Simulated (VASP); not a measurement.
Set up this calculation in VASP 6.6.1, as the native input.

```
Task                   : single point
Functional             : PBE
Potentials or basis    : VASP PAW PBE potentials, release 64 (Sr_sv, O)
Cutoff                 : 600 eV
k mesh                 : 8 × 8 × 8
Occupations            : gaussian, width 0.02 eV
Spin                   : no spin polarisation
Dipole correction      : no
Further INCAR settings : ALGO = Normal; EDIFF = 1e-06; NBANDS = 15
```

The structure of SrO lies in POSCAR:

```
SrO
1.0
    0.0000000000      2.5975406562      2.5975406562
    2.5975406562      0.0000000000      2.5975406562
    2.5975406562      2.5975406562      0.0000000000
Sr O
1 1
Direct
    0.0000000000      0.0000000000      0.0000000000
    0.5000000000      0.5000000000      0.5000000000
```

These files were run (other wordings do the same):

INCAR

```
PREC = Accurate ; ENCUT = 600
EDIFF = 1E-6 ; ISMEAR = 0
SIGMA = 0.02 ; LREAL = F
LASPH = T ; NELM = 120
ALGO = Normal ; ISIF = 2
LWAVE = F ; LCHARG = F
GGA = PE ; NBANDS = 15
GGA_COMPAT = F
```

KPOINTS

```
regular mesh
0
Gamma
  8 8 8
```

Potentials or basis: VASP PAW PBE potentials, release 64 (Sr_sv, O).

The run is started by

```bash
$ cat potpaw_PBE.64/Sr_sv/POTCAR potpaw_PBE.64/O/POTCAR > POTCAR
$ mpirun -np 1 vasp_std > vasp.out
```

It gave:

```json
{
 "Pressure": "0.4 GPa",
 "Band gap on the k mesh": "3.28 eV (least direct gap 3.39 eV)"
}
```

It took 17 s on 1 thread of Intel(R) Xeon(R) Processor (Emerald Rapids) (shared host), peak memory 0.18 GiB.
